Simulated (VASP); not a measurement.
A run of VASP 6.6.1:

The input INCAR:

```
SYSTEM = GaP
PREC = Accurate ; ENCUT = 500
EDIFF = 1E-6 ; ISMEAR = 0
SIGMA = 0.02 ; LREAL = .False.
LASPH = .True. ; NELM = 120
ALGO = Normal ; ISIF = 2
LWAVE = .False. ; LCHARG = .True.
GGA = PE ; LELF = .True.
LVHAR = .True. ; NBANDS = 16
GGA_COMPAT = .False.
```

File KPOINTS:

```
regular mesh
0
Gamma
  8 8 8
  0 0 0
```

Contents of POSCAR:

```
GaP
1.0
    0.0000000000      2.6967811434      2.6967811434
    2.6967811434      0.0000000000      2.6967811434
    2.6967811434      2.6967811434      0.0000000000
Ga P
1 1
Direct
    0.0000000000      0.0000000000      0.0000000000
    0.2500000000      0.2500000000      0.2500000000
```

Potentials or basis: VASP PAW PBE potentials, release 64 (Ga_d, P).

Run with:

```console
$ cat potpaw_PBE.64/Ga_d/POTCAR potpaw_PBE.64/P/POTCAR > POTCAR
$ mpirun -np 1 vasp_std > vasp.out
```

Hardware: 1 thread of Intel(R) Xeon(R) Processor (Emerald Rapids), on a shared host.

Question: Estimate the wall time of this run.

Answer: It took 36 s on 1 thread of Intel(R) Xeon(R) Processor (Emerald Rapids), on a shared host, peak memory 0.16 GiB. Counts: scf iterations 12, k points 29.
